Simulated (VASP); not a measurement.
A run of VASP 6.6.1 is set up as follows.

Contents of INCAR:

```
SYSTEM = Ge
PREC     = Accurate       ! precision mode
ENCUT    = 520            ! plane-wave cutoff, eV
EDIFF    = 1E-6           ! SCF threshold, eV
ISMEAR   = 0              ! smearing method
SIGMA    = 0.15           ! smearing width, eV
LREAL    = .False.        ! projectors in reciprocal space
LASPH    = .True.         ! aspherical terms in the spheres
NELM     = 100            ! most SCF steps
ALGO     = Fast           ! electronic algorithm
ISIF     = 2              ! what is computed and relaxed
LWAVE    = .False.        ! write WAVECAR
LCHARG   = .True.         ! write CHGCAR
GGA      = PE             ! functional
LVHAR    = .True.       
NBANDS   = 66             ! bands
KPAR     = 4
```

The input KPOINTS:

```
Automatic mesh
0
Gamma
  10 6 6
  0 0 0
```

Contents of POSCAR:

```
Ge
1.0
   -4.0584862901      0.0000000000      0.0000000000
    0.0000000000      0.0000000000     -6.6930647500
    0.0000000000     -7.0295044562      0.0000000000
Ge
8
Direct
    0.0581990385      0.9372088633      0.3781444579
    0.5581990385      0.9372088633      0.8781444579
    0.4418009615      0.4372088633      0.1218555421
   -0.0581990385      0.4372088633      0.6218555421
   -0.0581990385      0.5627911367      0.2885222087
    0.4418009615      0.5627911367      0.7885222087
    0.5581990385      0.0627911367      0.2114777913
    0.0581990385      0.0627911367      0.7114777913
```

Potentials or basis: VASP PAW PBE potentials, release 64 (Ge_d).

Command:

```sh
$ cat potpaw_PBE.64/Ge_d/POTCAR > POTCAR
$ mpirun -np 4 vasp_std > vasp.out
```

(1) Predict the pressure.

(2) What does it give for the band gap on the k mesh?

(3) Predict the largest force.

## Answers

(1) -0.8 GPa.

(2) zero (bands 56 and 57 overlap by 0.15 eV).

(3) 0.576 eV/Å.

Caveat: the cell differs from its parent crystal (atoms displaced along several vibrational modes); semilocal functionals underestimate gaps, and a narrow one can read as zero.

The PBE single point behind this (8 atoms in its input) took 6.8 min of wall time on 4 MPI ranks of virtual AMD Turin. The host was shared with other jobs, which can slow a run.
